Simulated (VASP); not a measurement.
# CdF2 (Fm-3m) in VASP: further runs

CdF2 is run at these levels: r2SCAN, PBE; tasks: single point.

Program: VASP 6.6.1. These are calculated values, not measurements. Logs are shortened: lines on timing, memory, paths and dates and some standing lists are left out, and cuts for length are marked.

## (1) The cell of the first run

Symmetry: Fm-3m, No. 225, cubic system. Conventional cell: a = 5.278 Å, b = 5.278 Å, c = 5.278 Å, α = 90.00°, β = 90.00°, γ = 90.00°. Cd (site symmetry m-3m) has 8 F at 2.29 Å within 3.0 Å. F (site symmetry -43m) has 4 Cd at 2.29 Å and 6 F at 2.64 Å within 3.0 Å.

## (2) Single point, r2SCAN

POSCAR

```
CdF2
1.0
    0.0000000000      2.6390049769      2.6390049769
    2.6390049769      0.0000000000      2.6390049769
    2.6390049769      2.6390049769      0.0000000000
Cd F
1 2
Direct
    0.0000000000      0.0000000000      0.0000000000
    0.7500000000      0.7500000000      0.7500000000
    0.2500000000      0.2500000000      0.2500000000
```

INCAR.step1

```
SYSTEM = CdF2
  PREC = Accurate
  ENCUT = 770
  ISMEAR = -1
  SIGMA = 0.05
  LREAL = .FALSE.
  LASPH = .TRUE.
  NELM = 120
  NBANDS = 24
  GGA = PE
  ALGO = Normal
  EDIFF = 1E-5
  LWAVE = .TRUE.
  LCHARG = .FALSE.
  GGA_COMPAT = .FALSE.
```

INCAR.step2

```
SYSTEM = CdF2
  PREC = Accurate
  ENCUT = 770
  EDIFF = 1E-6
  ISMEAR = -1
  SIGMA = 0.05
  LREAL = .FALSE.
  LASPH = .TRUE.
  NELM = 120
  ALGO = Normal
  ISIF = 2
  LWAVE = .FALSE.
  LCHARG = .TRUE.
  METAGGA = R2SCAN
  LMIXTAU = .TRUE.
  LELF = .TRUE.
  LVHAR = .TRUE.
  NBANDS = 24
  ISTART = 1
  GGA_COMPAT = .FALSE.
```

KPOINTS

```
regular mesh
0
G
  9 9 9
  0 0 0
```

Potentials or basis: VASP PAW PBE potentials, release 64 (Cd_sv_GW, F).

The run is started by

```bash
$ cat potpaw_PBE.64/Cd_sv_GW/POTCAR potpaw_PBE.64/F/POTCAR > POTCAR
$ cp INCAR.step1 INCAR
$ mpirun -np 1 vasp_std > vasp.out
$ cp INCAR.step2 INCAR
$ mpirun -np 1 vasp_std > vasp.out
```

OUTCAR:

```text
SYSTEM = CdF2
   PREC = Accurate
   ENCUT = 770
   EDIFF = 1E-6
   ISMEAR = -1
   LREAL = .FALSE.
   LASPH = .TRUE.
   NELM = 120
   ISIF = 2
   METAGGA = R2SCAN
   ISTART = 1

 ion  position               nearest neighbor table
   1  0.000  0.000  0.000-   2 2.29   2 2.29   2 2.29   2 2.29   3 2.29   3 2.29   3 2.29   3 2.29

   2  0.750  0.750  0.750-   1 2.29   1 2.29   1 2.29   1 2.29
   3  0.250  0.250  0.250-   1 2.29   1 2.29   1 2.29   1 2.29

  LATTYP: Found a face centered cubic cell.
 ALAT       =     5.2780099538

  Lattice vectors:

 A1 = (   0.0000000000,   2.6390049769,   2.6390049769)
 A2 = (   2.6390049769,   0.0000000000,   2.6390049769)
 A3 = (   2.6390049769,   2.6390049769,   0.0000000000)

Analysis of symmetry for initial positions (statically):
=====================================================================
 Subroutine PRICEL returns:
 Original cell was already a primitive cell.

 Routine SETGRP: Setting up the symmetry group for a
 face centered cubic supercell.

 Subroutine GETGRP returns: Found 48 space group operations
 (whereof 48 operations were pure point group operations)
 out of a pool of 48 trial point group operations.

The static configuration has the point symmetry O_h .

Analysis of symmetry for dynamics (positions and initial velocities):
=====================================================================
 Subroutine PRICEL returns:
 Original cell was already a primitive cell.

 Routine SETGRP: Setting up the symmetry group for a
 face centered cubic supercell.

 Subroutine GETGRP returns: Found 48 space group operations
 (whereof 48 operations were pure point group operations)
 out of a pool of 48 trial point group operations.

The dynamic configuration has the point symmetry O_h .

 Subroutine INISYM returns: Found 48 space group operations
 (whereof 48 operations are pure point group operations),
 and found     1 'primitive' translations

----------------------------------------------------------------------------------------

                                     Primitive cell

  volume of cell :      36.7579

  direct lattice vectors                    reciprocal lattice vectors
     0.000000000  2.639004977  2.639004977    -0.189465349  0.189465349  0.189465349
     2.639004977  0.000000000  2.639004977     0.189465349 -0.189465349  0.189465349
     2.639004977  2.639004977  0.000000000     0.189465349  0.189465349 -0.189465349

[... 82 lines left out ...]
   LASPH  =      T    aspherical Exc in radial PAW
   ENCUT  =  770.0 eV  56.59 Ry    7.52 a.u.   8.44  8.44  8.44*2*pi/ulx,y,z
   NELM   =    120;   NELMIN=  2; NELMDL=  0     # of ELM steps
   EDIFF  = 0.1E-05   stopping-criterion for ELM
   LREAL  =      F    real-space projection
   EDIFFG = 0.1E-04   stopping-criterion for IOM
   NSW    =      0    number of steps for IOM
   IBRION =     -1    ionic relax: 0-MD 1-quasi-New 2-CG
   NFREE  =      0    steps in history (QN), initial steepest desc. (CG)
   ISIF   =      2    stress and relaxation
   ISYM   =      2    0-nonsym 1-usesym 2-fastsym
   POTIM  = 0.5000    time-step for ionic-motion
   TEBEG  =    0.0;   TEEND  =   0.0 temperature during run
   PSTRESS=    0.0 pullay stress
   NELECT =      34.0000    total number of electrons
   NUPDOWN=      -1.0000    fix difference up-down
   EMIN   =  10.00;   EMAX   =-10.00  energy-range for DOS
   EFERMI =   0.00;   METHOD = LEGACY
   ISMEAR =    -1;   SIGMA  =   0.05  broadening in eV -4-tet -1-fermi 0-gaus
   EFERMI_NEDOS =   21; number of points for ismear=-14 and -15
   IALGO  =     38    algorithm
   IMIX   =      4    mixing-type and parameters
     AMIX     =   0.40;   BMIX     =  1.00
     AMIX_MAG =   1.60;   BMIX_MAG =  1.00
  volume/ion in A,a.u.               =      12.25        82.68
  Fermi-wavevector in a.u.,A,eV,Ry     =   1.595087  3.014277 34.617320  2.544301
  Thomas-Fermi vector in A             =   2.693060
   LORBIT       =      0    0 simple, 1 ext, 2 COOP (PROOUT), +10 PAW based schemes
   METAGGA = R2SCAN    functional components
   LHFCALC =     F    Hartree Fock is set to
   AEXX    =    0.0000 exact exchange contribution
   IVDW    =     0    specifies the selected vdW correction
   LEPSILON=     F    determine dielectric tensor
   LRPA    =     F    only Hartree local field effects (RPA)
 non-spin polarized calculation
  energy-cutoff  :      770.00
  volume of cell :       36.76
 maximum number of plane-waves:      1807
 NGX is ok and might be reduce to    36

 number of electron      33.9999999 magnetization

 Free energy of the ion-electron system (eV)
  ---------------------------------------------------
  ext. energy  EPLUGINS =         0.00000000
  ---------------------------------------------------
  free energy    TOTEN  =       -33.78895058 eV

  energy without entropy =      -33.78895058  energy(sigma->0) =      -33.78895058

 E-fermi :   1.8016     XC(G=0): -11.5819

 val. band max:        0.6520877563   @ k =  -0.3333   0.4444   0.2222
 cond. band min:       4.7001013971   @ k =   0.0000   0.0000   0.0000
 fundamental gap:      4.0480136408
 Fermi energy:         1.8016235974

 k-point     1 :       0.0000    0.0000    0.0000
  band No.  band energies     occupation
      1    -100.1777      2.00000
      2     -60.3835      2.00000
      3     -60.3835      2.00000
      4     -60.3835      2.00000
      5     -21.6100      2.00000
      6     -20.3743      2.00000
[... 637 lines left out ...]
     23      22.0034      0.00000
     24      22.9438      0.00000

 [... further k-points ...]

------------------------ aborting loop because EDIFF is reached ----------------------------------------

  FORCE on cell =-STRESS in cart. coord.  units (eV):
  Direction    XX          YY          ZZ          XY          YZ          ZX
  --------------------------------------------------------------------------------------
  -------------------------------------------------------------------------------------
  Total        1.7661288      1.7661288      1.7661288     -0.0000000      0.0000000     -0.0000000
  in kB       76.9807823     76.9807823     76.9807823     -0.0000000      0.0000000     -0.0000000
  external PRESSURE =      76.9807823 kB  Pullay stress =       0.0000000 kB

 VOLUME and BASIS-vectors are now :
 -----------------------------------------------------------------------------
  energy-cutoff  :      770.00
  volume of cell :       36.76
      direct lattice vectors                 reciprocal lattice vectors
     0.000000000  2.639004977  2.639004977    -0.189465349  0.189465349  0.189465349
     2.639004977  0.000000000  2.639004977     0.189465349 -0.189465349  0.189465349
     2.639004977  2.639004977  0.000000000     0.189465349  0.189465349 -0.189465349

 POSITION                                       TOTAL-FORCE (eV/Angst)
 -----------------------------------------------------------------------------------
      0.00000      0.00000      0.00000        -0.000000      0.000000     -0.000000
      3.95851      3.95851      3.95851        -0.000000     -0.000000     -0.000000
      1.31950      1.31950      1.31950         0.000000      0.000000      0.000000
 -----------------------------------------------------------------------------------
    total drift:                               -0.000000      0.000000      0.000000

  FREE ENERGIE OF THE ION-ELECTRON SYSTEM (eV)
  ---------------------------------------------------
  free  energy   TOTEN  =       -33.7889505781 eV

  energy  without entropy=      -33.7889505780  energy(sigma->0) =      -33.78895058
```

Wall time 3.8 min (1 thread of Intel Xeon Platinum 8375C at 2.90GHz (Ice Lake), shared host); peak memory 0.26 GiB.

What came out:

| Quantity | Value |
| --- | --- |
| Free energy | -33.7890 eV |
| Pressure | 7.7 GPa |
| Band gap on the k mesh | 4.05 eV (least direct gap 4.45 eV) |

Caveat: the cell stands under pressure; the PAW data sets were made with another functional, which shifts forces and pressure a little; an odd mesh through Γ misses points on the zone boundary, where band edges can lie. r2SCAN opens gaps a little over a GGA but as a rule still falls short of measured ones.

## (3) Single point, PBE

This run uses another cell than the first one, of 13.03 Å³/atom.

INCAR

```
  ALGO = Normal
  EDIFF = 1E-6
  ENCUT = 520
  GGA = PE
  ISIF = 2
  ISMEAR = -1
  LASPH = True
  LCHARG = False
  LREAL = False
  LWAVE = False
  NBANDS = 20
  NELM = 80
  PREC = Accurate
  SIGMA = 0.05
```

KPOINTS

```
k-points
0
Gamma
  7 7 7
```

POSCAR

```
CdF2
1.0
    0.0000000000      2.6940000000      2.6940000000
    2.6940000000      0.0000000000      2.6940000000
    2.6940000000      2.6940000000      0.0000000000
Cd F
1 2
Direct
    0.0000000000      0.0000000000      0.0000000000
    0.7500000000      0.7500000000      0.7500000000
    0.2500000000      0.2500000000      0.2500000000
```

Potentials or basis: VASP PAW PBE potentials, release 64 (Cd, F).

The run is started by

```bash
$ cat potpaw_PBE.64/Cd/POTCAR potpaw_PBE.64/F/POTCAR > POTCAR
$ mpirun -np 1 vasp_std > vasp.out
```

It took 17 s on 1 thread of Intel Xeon Platinum 8259CL at 2.50GHz (Skylake/Cascade Lake), shared host; peak memory 0.16 GiB.

It converged, with:

- Free energy: -10.8594 eV
- Pressure: 6.2 GPa
- Band gap on the k mesh: 3.13 eV (least direct gap 3.57 eV)

Levels at points of the mesh, in eV from the valence-band top:
| k point | band 9 | band 10 | band 11 | band 12 | band 13 | band 14 | band 15 | band 16 | band 17 | band 18 |
| --- | --- | --- | --- | --- | --- | --- | --- | --- | --- | --- |
| (0.00, 0.00, 0.00) | -0.91 | -0.91 | -0.44 | -0.44 | -0.44 | 3.13 | 12.76 | 12.76 | 12.76 | 17.70 |

Caveat: the cell stands under pressure; an odd mesh through Γ misses points on the zone boundary, where band edges can lie.
